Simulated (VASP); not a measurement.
A run of VASP 6.6.1:

The input INCAR:

```
SYSTEM = As2Se
PREC = Accurate ; ENCUT = 520
EDIFF = 1E-6 ; ISMEAR = 0
SIGMA = 0.1 ; LREAL = .False.
LASPH = .True. ; NELM = 80
ALGO = Normal ; ISIF = 2
LWAVE = .False. ; LCHARG = .False.
GGA = PE ; NBANDS = 25
```

KPOINTS

```
regular mesh
0
Gamma
  8 8 8
  0 0 0
```

Contents of POSCAR:

```
As2Se
1.0
   -3.5294180000      3.5294180000      2.6535710000
    3.5294180000     -3.5294180000      2.6535710000
    3.5294180000      3.5294180000     -2.6535710000
As Se
4 2
Direct
    0.8750000000      0.1250000000      0.7500000000
    0.2500000000      0.7500000000      0.5000000000
    0.8750000000      0.6250000000      0.7500000000
    0.8750000000      0.1250000000      0.2500000000
    0.5000000000      0.5000000000      0.0000000000
    0.3750000000      0.1250000000      0.2500000000
```

Potentials or basis: VASP PAW PBE potentials, release 64 (As, Se).

Command:

```sh
$ cat potpaw_PBE.64/As/POTCAR potpaw_PBE.64/Se/POTCAR > POTCAR
$ mpirun -np 1 vasp_std > vasp.out
```

Hardware: 1 thread of Intel(R) Xeon(R) 6975P-C (Granite Rapids), with other jobs on the host.

Task: Estimate the wall time of this run.

Result: Wall time 3.6 min on 1 thread of Intel(R) Xeon(R) 6975P-C (Granite Rapids), on a shared host, peak memory 0.54 GiB. Counts: scf iterations 12, k points 150.
